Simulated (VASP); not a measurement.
# Nb (Im-3m) in VASP: notebook

The runs below take Nb through single point, relaxation of volume and atoms at fixed shape, with PBE.

All numbers are computed with VASP 6.6.1; they aren't measurements. Logs are shortened: lines on timing, memory, paths and dates and some standing lists are left out, and cuts for length are marked.

## 1. The cell of the first run

The structure is cubic, space group Im-3m (No. 229). Conventional cell: a = 3.314 Å, b = 3.314 Å, c = 3.314 Å, α = 90.00°, β = 90.00°, γ = 90.00°. Nb (site symmetry m-3m) has 14 Nb at 2.87 to 3.31 Å within 3.8 Å.

## 2. Single point, PBE

File INCAR:

```
ALGO = Normal
EDIFF = 1E-6
ENCUT = 500
GGA = PE
GGA_COMPAT = F
ISIF = 2
ISMEAR = -1
LASPH = T
LCHARG = F
LREAL = F
LWAVE = F
NBANDS = 12
NELM = 120
PREC = Accurate
SIGMA = 0.02
```

File KPOINTS:

```
k-points
0
Gamma
  7 7 7
```

File POSCAR:

```
Nb
1.0
   -1.6568324566      1.6568324566      1.6568324566
    1.6568324566     -1.6568324566      1.6568324566
    1.6568324566      1.6568324566     -1.6568324566
Nb
1
Direct
    0.0000000000      0.0000000000      0.0000000000
```

Potentials or basis: VASP PAW PBE potentials, release 64 (Nb_sv).

Run with:

```sh
cat potpaw_PBE.64/Nb_sv/POTCAR > POTCAR
mpirun -np 1 vasp_std > vasp.out
```

OUTCAR:

```text
EDIFF = 1E-6
   ENCUT = 500
   GGA = PE
   ISIF = 2
   ISMEAR = -1
   LASPH = T
   LREAL = F
   NELM = 120
   PREC = Accurate

 ion  position               nearest neighbor table
   1  0.000  0.000  0.000-

  LATTYP: Found a body centered cubic cell.
 ALAT       =     3.3136649132

  Lattice vectors:

 A1 = (  -1.6568324566,   1.6568324566,   1.6568324566)
 A2 = (   1.6568324566,  -1.6568324566,   1.6568324566)
 A3 = (   1.6568324566,   1.6568324566,  -1.6568324566)

Analysis of symmetry for initial positions (statically):
=====================================================================
 Subroutine PRICEL returns:
 Original cell was already a primitive cell.

 Routine SETGRP: Setting up the symmetry group for a
 body centered cubic supercell.

 Subroutine GETGRP returns: Found 48 space group operations
 (whereof 48 operations were pure point group operations)
 out of a pool of 48 trial point group operations.

The static configuration has the point symmetry O_h .

Analysis of symmetry for dynamics (positions and initial velocities):
=====================================================================
 Subroutine PRICEL returns:
 Original cell was already a primitive cell.

 Routine SETGRP: Setting up the symmetry group for a
 body centered cubic supercell.

 Subroutine GETGRP returns: Found 48 space group operations
 (whereof 48 operations were pure point group operations)
 out of a pool of 48 trial point group operations.

The dynamic configuration has the point symmetry O_h .

 Subroutine INISYM returns: Found 48 space group operations
 (whereof 48 operations are pure point group operations),
 and found     1 'primitive' translations

----------------------------------------------------------------------------------------

                                     Primitive cell

  volume of cell :      18.1926

  direct lattice vectors                    reciprocal lattice vectors
    -1.656832457  1.656832457  1.656832457     0.000000000  0.301780665  0.301780665
     1.656832457 -1.656832457  1.656832457     0.301780665  0.000000000  0.301780665
     1.656832457  1.656832457 -1.656832457     0.301780665  0.301780665  0.000000000

  length of vectors
     2.869717994  2.869717994  2.869717994     0.426782309  0.426782309  0.426782309

  position of ions in fractional coordinates (direct lattice)
     0.000000000  0.000000000  0.000000000

  ion indices of the primitive-cell ions
   primitive index   ion index
                 1           1

----------------------------------------------------------------------------------------

 KPOINTS: k-points

Automatic generation of k-mesh.
 Grid dimensions read from file:
 generate k-points for:    7    7    7

 Generating k-lattice:

  Cartesian coordinates                     Fractional coordinates (reciprocal lattice)
     0.000000000  0.043111524  0.043111524     0.142857143  0.000000000  0.000000000
     0.043111524  0.000000000  0.043111524     0.000000000  0.142857143  0.000000000
     0.043111524  0.043111524  0.000000000     0.000000000  0.000000000  0.142857143

  Length of vectors
     0.060968901  0.060968901  0.060968901

  Shift w.r.t. Gamma in fractional coordinates (k-lattice)
     0.000000000  0.000000000  0.000000000

 Subroutine IBZKPT returns following result:
 ===========================================

 Found     20 irreducible k-points:

 Following reciprocal coordinates:
            Coordinates               Weight
  0.000000  0.000000  0.000000      1.000000
  0.142857  0.000000  0.000000     12.000000
  0.285714  0.000000  0.000000     12.000000
  0.428571  0.000000  0.000000     12.000000
  0.142857  0.142857  0.000000     24.000000
  0.285714  0.142857 -0.000000     48.000000
[... 12 lines left out ...]
 -0.428571 -0.428571  0.285714      8.000000
 -0.428571  0.428571  0.428571      6.000000
   k-points           NKPTS =     20   k-points in BZ     NKDIM =     20   number of bands    NBANDS=     12
   number of dos      NEDOS =    301   number of ions     NIONS =      1
   total plane-waves  NPLWV =  13824
   dimension x,y,z NGX =    24 NGY =   24 NGZ =   24
   dimension x,y,z NGXF=    48 NGYF=   48 NGZF=   48
   ions per type =               1
   NGX,Y,Z   is equivalent  to a cutoff of  13.90, 13.90, 13.90 a.u.
   NGXF,Y,Z  is equivalent  to a cutoff of  27.81, 27.81, 27.81 a.u.
 SYSTEM =  unknown system
   PREC   = accura    normal or accurate (medium, high low for compatibility)
   ISTART =      0    job   : 0-new  1-cont  2-samecut
   ICHARG =      2    charge: 1-file 2-atom 10-const
   ISPIN  =      1    spin polarized calculation?
   LNONCOLLINEAR =      F non collinear calculations
   LSORBIT =      F    spin-orbit coupling
   LASPH  =      T    aspherical Exc in radial PAW
   ENCUT  =  500.0 eV  36.75 Ry    6.06 a.u.   5.23  5.23  5.23*2*pi/ulx,y,z
   NELM   =    120;   NELMIN=  2; NELMDL= -5     # of ELM steps
   EDIFF  = 0.1E-05   stopping-criterion for ELM
   LREAL  =      F    real-space projection
   EDIFFG = 0.1E-04   stopping-criterion for IOM
   NSW    =      0    number of steps for IOM
   IBRION =     -1    ionic relax: 0-MD 1-quasi-New 2-CG
   NFREE  =      0    steps in history (QN), initial steepest desc. (CG)
   ISIF   =      2    stress and relaxation
   ISYM   =      2    0-nonsym 1-usesym 2-fastsym
   POTIM  = 0.5000    time-step for ionic-motion
   TEBEG  =    0.0;   TEEND  =   0.0 temperature during run
   PSTRESS=    0.0 pullay stress
   NELECT =      13.0000    total number of electrons
   NUPDOWN=      -1.0000    fix difference up-down
   EMIN   =  10.00;   EMAX   =-10.00  energy-range for DOS
   EFERMI =   0.00;   METHOD = LEGACY
   ISMEAR =    -1;   SIGMA  =   0.02  broadening in eV -4-tet -1-fermi 0-gaus
   EFERMI_NEDOS =   21; number of points for ismear=-14 and -15
   IALGO  =     38    algorithm
   IMIX   =      4    mixing-type and parameters
     AMIX     =   0.40;   BMIX     =  1.00
     AMIX_MAG =   1.60;   BMIX_MAG =  1.00
  volume/ion in A,a.u.               =      18.19       122.77
  Fermi-wavevector in a.u.,A,eV,Ry     =   1.463605  2.765813 29.145597  2.142141
  Thomas-Fermi vector in A             =   2.579680
   LORBIT       =      0    0 simple, 1 ext, 2 COOP (PROOUT), +10 PAW based schemes
   GGA     = PE    functional components
   LHFCALC =     F    Hartree Fock is set to
   AEXX    =    0.0000 exact exchange contribution
   IVDW    =     0    specifies the selected vdW correction
   LEPSILON=     F    determine dielectric tensor
   LRPA    =     F    only Hartree local field effects (RPA)
 non-spin polarized calculation
  energy-cutoff  :      500.00
  volume of cell :       18.19
 maximum number of plane-waves:       470
 NGX is ok and might be reduce to    24
   NGX = 11   NGY = 11   NGZ = 11

 number of electron      12.9999999 magnetization

 Free energy of the ion-electron system (eV)
  ---------------------------------------------------
  ext. energy  EPLUGINS =         0.00000000
  ---------------------------------------------------
  free energy    TOTEN  =       -10.19053569 eV

  energy without entropy =      -10.18387895  energy(sigma->0) =      -10.18720732

 E-fermi :  10.9511     XC(G=0): -12.4512

 val. band max:       10.9403777927   @ k =   0.2857   0.1429  -0.0000
 cond. band min:      11.0273547901   @ k =   0.2857   0.0000   0.0000
 fundamental gap:      0.0869769975
 Fermi energy:        10.9511020357

 k-point     1 :       0.0000    0.0000    0.0000
  band No.  band energies     occupation
      1     -43.3589      2.00000
      2     -18.6762      2.00000
      3     -18.6762      2.00000
      4     -18.6762      2.00000
      5       5.1127      2.00000
      6      11.3993      0.00000
      7      11.3993      0.00000
      8      11.3993      0.00000
      9      14.2764      0.00000
     10      14.2764      0.00000
     11      25.2324      0.00000
     12      25.2324      0.00000

 k-point     2 :       0.1429    0.0000    0.0000
  band No.  band energies     occupation
      1     -43.3154      2.00000
      2     -18.9393      2.00000
      3     -18.7568      2.00000
      4     -18.6784      2.00000
      5       5.8977      2.00000
      6      10.9380      1.31635
      7      11.2223      0.00000
      8      12.1816      0.00000
      9      13.7640      0.00000
     10      14.2957      0.00000
     11      25.7369      0.00000
     12      26.6177      0.00000

 k-point     3 :       0.2857    0.0000    0.0000
  band No.  band energies     occupation
      1     -43.2162      2.00000
      2     -19.5019      2.00000
      3     -18.9336      2.00000
      4     -18.6834      2.00000
      5       7.3165      2.00000
      6      10.0679      2.00000
      7      11.0274      0.04322
      8      13.8894      0.00000
      9      14.3117      0.00000
     10      14.5067      0.00000
     11      24.8551      0.00000
     12      26.2616      0.00000
[... 226 lines left out ...]
 k-point    19 :      -0.4286   -0.4286    0.2857
  band No.  band energies     occupation
      1     -43.0027      2.00000
      2     -19.6070      2.00000
      3     -19.6070      2.00000
      4     -19.2794      2.00000
      5       8.1935      2.00000
      6       8.1935      2.00000
      7      12.5682      0.00000
      8      15.5311      0.00000
      9      15.5311      0.00000
     10      21.3822      0.00000
     11      21.3822      0.00000
     12      21.4827      0.00000

 k-point    20 :      -0.4286    0.4286    0.4286
  band No.  band energies     occupation
      1     -42.9752      2.00000
      2     -19.5792      2.00000
      3     -19.5302      2.00000
      4     -19.5302      2.00000
      5       7.5969      2.00000
      6       7.7153      2.00000
      7      15.3544      0.00000
      8      15.3544      0.00000
      9      16.1861      0.00000
     10      19.0285      0.00000
     11      21.6883      0.00000
     12      21.6883      0.00000

------------------------ aborting loop because EDIFF is reached ----------------------------------------

  FORCE on cell =-STRESS in cart. coord.  units (eV):
  Direction    XX          YY          ZZ          XY          YZ          ZX
  --------------------------------------------------------------------------------------
  -------------------------------------------------------------------------------------
  Total       -0.0310551     -0.0310551     -0.0310551     -0.0000000     -0.0000000      0.0000000
  in kB       -2.7349414     -2.7349414     -2.7349414     -0.0000000     -0.0000000      0.0000000
  external PRESSURE =      -2.7349414 kB  Pullay stress =       0.0000000 kB

 VOLUME and BASIS-vectors are now :
 -----------------------------------------------------------------------------
  energy-cutoff  :      500.00
  volume of cell :       18.19
      direct lattice vectors                 reciprocal lattice vectors
    -1.656832457  1.656832457  1.656832457     0.000000000  0.301780665  0.301780665
     1.656832457 -1.656832457  1.656832457     0.301780665  0.000000000  0.301780665
     1.656832457  1.656832457 -1.656832457     0.301780665  0.301780665  0.000000000

 POSITION                                       TOTAL-FORCE (eV/Angst)
 -----------------------------------------------------------------------------------
      0.00000      0.00000      0.00000        -0.000000      0.000000     -0.000000
 -----------------------------------------------------------------------------------
    total drift:                                0.000000      0.000000      0.000000

  FREE ENERGIE OF THE ION-ELECTRON SYSTEM (eV)
  ---------------------------------------------------
  free  energy   TOTEN  =       -10.1905356926 eV

  energy  without entropy=      -10.1838789535  energy(sigma->0) =      -10.18720732
```

Run time: 4.1 s. Hardware: 1 thread of Intel Xeon 6975P-C, shared host; peak memory 0.13 GiB.

Results:

```
Free energy : -10.1905 eV
Pressure    : -0.3 GPa
```

Levels at points of the mesh, in eV from the Fermi level:
```
           k point  band 2  band 3  band 4  band 5  band 6  band 7  band 8  band 9  band 10  band 11
(0.00, 0.00, 0.00)  -29.63  -29.63  -29.63   -5.84    0.45    0.45    0.45    3.33     3.33    14.28
```

Caveat: the k points lie up to 0.38 Å⁻¹ apart.

## 3. Relaxation of volume and atoms at fixed shape, PBE

This run uses another cell than the first one, of 18.43 Å³/atom, 1.013 times its volume.

File INCAR:

```
  PREC = Accurate
  ENCUT = 500
  EDIFF = 1E-7
  ISMEAR = -1
  SIGMA = 0.02
  LREAL = F
  LASPH = T
  NELM = 120
  ALGO = Normal
  ISIF = 8
  LWAVE = F
  LCHARG = F
  GGA = PE
  IBRION = 2
  NSW = 80
  EDIFFG = -0.01
  GGA_COMPAT = F
  NELMIN = 4
```

File KPOINTS:

```
Automatic mesh
0
Gamma
  7 7 7
```

File POSCAR:

```
Nb
1.0
   -1.6639500000      1.6639500000      1.6639500000
    1.6639500000     -1.6639500000      1.6639500000
    1.6639500000      1.6639500000     -1.6639500000
Nb
1
Direct
    0.0000000000      0.0000000000      0.0000000000
```

Potentials or basis: VASP PAW PBE potentials, release 64 (Nb_sv).

Run with:

```sh
cat potpaw_PBE.64/Nb_sv/POTCAR > POTCAR
mpirun -np 1 vasp_std > vasp.out
```

OUTCAR:

```text
PREC = Accurate
   ENCUT = 500
   EDIFF = 1E-7
   ISMEAR = -1
   LREAL = F
   LASPH = T
   NELM = 120
   ISIF = 8
   GGA = PE
   IBRION = 2
   NSW = 80
   EDIFFG = -0.01
   NELMIN = 4

 ion  position               nearest neighbor table
   1  0.000  0.000  0.000-

  LATTYP: Found a body centered cubic cell.
 ALAT       =     3.3279000000

  Lattice vectors:

 A1 = (  -1.6639500000,   1.6639500000,   1.6639500000)
 A2 = (   1.6639500000,  -1.6639500000,   1.6639500000)
 A3 = (   1.6639500000,   1.6639500000,  -1.6639500000)

Analysis of symmetry for initial positions (statically):
=====================================================================
 Subroutine PRICEL returns:
 Original cell was already a primitive cell.

 Routine SETGRP: Setting up the symmetry group for a
 body centered cubic supercell.

 Subroutine GETGRP returns: Found 48 space group operations
 (whereof 48 operations were pure point group operations)
 out of a pool of 48 trial point group operations.

[... 143 lines left out ...]
 NGX is ok and might be reduce to    24
   NGX = 11   NGY = 11   NGZ = 11

--------------------------------------- Ionic step        1  -------------------------------------------

 number of electron      12.9999999 magnetization

 Free energy of the ion-electron system (eV)
  ---------------------------------------------------
  ext. energy  EPLUGINS =         0.00000000
  ---------------------------------------------------
  free energy    TOTEN  =       -10.18900761 eV

  energy without entropy =      -10.18255688  energy(sigma->0) =      -10.18578224

------------------------ aborting loop because EDIFF is reached ----------------------------------------

  FORCE on cell =-STRESS in cart. coord.  units (eV):
  Direction    XX          YY          ZZ          XY          YZ          ZX
  --------------------------------------------------------------------------------------
  -------------------------------------------------------------------------------------
  Total       -0.2502147     -0.2502147     -0.2502147     -0.0000000     -0.0000000     -0.0000000
  in kB      -21.7541698    -21.7541698    -21.7541698     -0.0000000     -0.0000000     -0.0000000
  external PRESSURE =     -21.7541698 kB  Pullay stress =       0.0000000 kB
[... 57 lines left out ...]
--------------------------------------- Ionic step        3  -------------------------------------------

 number of electron      13.0000000 magnetization

 Free energy of the ion-electron system (eV)
  ---------------------------------------------------
  ext. energy  EPLUGINS =         0.00000000
  ---------------------------------------------------
  free energy    TOTEN  =       -10.19081566 eV

  energy without entropy =      -10.18416079  energy(sigma->0) =      -10.18748822

 E-fermi :  10.9762     XC(G=0): -12.4598

 val. band max:       10.9657108098   @ k =   0.2857   0.1429   0.0000
 cond. band min:      11.0518190286   @ k =   0.2857   0.0000   0.0000
 fundamental gap:      0.0861082188
 Fermi energy:        10.9761818802

 k-point     1 :       0.0000    0.0000    0.0000
  band No.  band energies     occupation
      1     -43.3324      2.00000
      2     -18.6463      2.00000
      3     -18.6463      2.00000
      4     -18.6463      2.00000
      5       5.1327      2.00000
      6      11.4228      0.00000
      7      11.4228      0.00000
      8      11.4228      0.00000
      9      14.3054      0.00000
     10      14.3054      0.00000
[... 273 lines left out ...]
  FREE ENERGIE OF THE ION-ELECTRON SYSTEM (eV)
  ---------------------------------------------------
  free  energy   TOTEN  =       -10.1908156619 eV

  energy  without entropy=      -10.1841607868  energy(sigma->0) =      -10.18748822

 reached required accuracy - stopping structural energy minimisation
```

OSZICAR:

```text
N       E                     dE             d eps       ncg     rms          rms(c)
DAV:   1     0.118957649953E+03    0.11896E+03   -0.72979E+03   400   0.124E+03
DAV:   2    -0.548767903703E+01   -0.12445E+03   -0.12199E+03   444   0.459E+02
DAV:   3    -0.103840967885E+02   -0.48964E+01   -0.46979E+01   586   0.769E+01
[... 30 lines left out ...]
DAV:   7    -0.101908167886E+02   -0.66603E-06   -0.32547E-05   648   0.373E-02    0.496E-03
DAV:   8    -0.101908140974E+02    0.26912E-05   -0.17252E-06   458   0.226E-02    0.709E-03
DAV:   9    -0.101908154356E+02   -0.13382E-05   -0.53103E-07   396   0.116E-02    0.118E-03
DAV:  10    -0.101908155999E+02   -0.16436E-06   -0.28437E-08   214   0.234E-03    0.371E-04
DAV:  11    -0.101908156619E+02   -0.62006E-07   -0.13237E-08   224   0.180E-03
   3 F= -.10190816E+02 E0= -.10187488E+02  d E =-.180805E-02
```

It took 11 s on 1 thread of Intel Xeon 6975P-C, shared host; peak memory 0.14 GiB.

What came out:

- Free energy: -10.1908 eV
- Relaxed volume: 18.16 Å³/atom
- Relaxed cell: a = 2.868 Å, b = 2.868 Å, c = 2.868 Å, α = 109.47°, β = 109.47°, γ = 109.47°
- Space group after relaxing (to 0.05 Å): Im-3m (No. 229)
- Energy gained by relaxing: 1.8 meV/atom
- Ionic steps: 3
- Pressure after relaxing: 0.0 GPa

The path:
```csv
step,energy change (eV),largest force (eV/Å),pressure (GPa),volume (Å³)
1,0.0000,0.0000,-2.18,18.43
2,0.0025,0.0000,3.61,17.77
3,-0.0018,0.0000,-0.01,18.16
```

Final structure:
```
Nb
1.0
    -1.65590    1.65590    1.65590
     1.65590   -1.65590    1.65590
     1.65590    1.65590   -1.65590
Nb
1
Direct
  0.00000 0.00000 0.00000
```

Caveat: the k points lie up to 0.38 Å⁻¹ apart in the final cell.
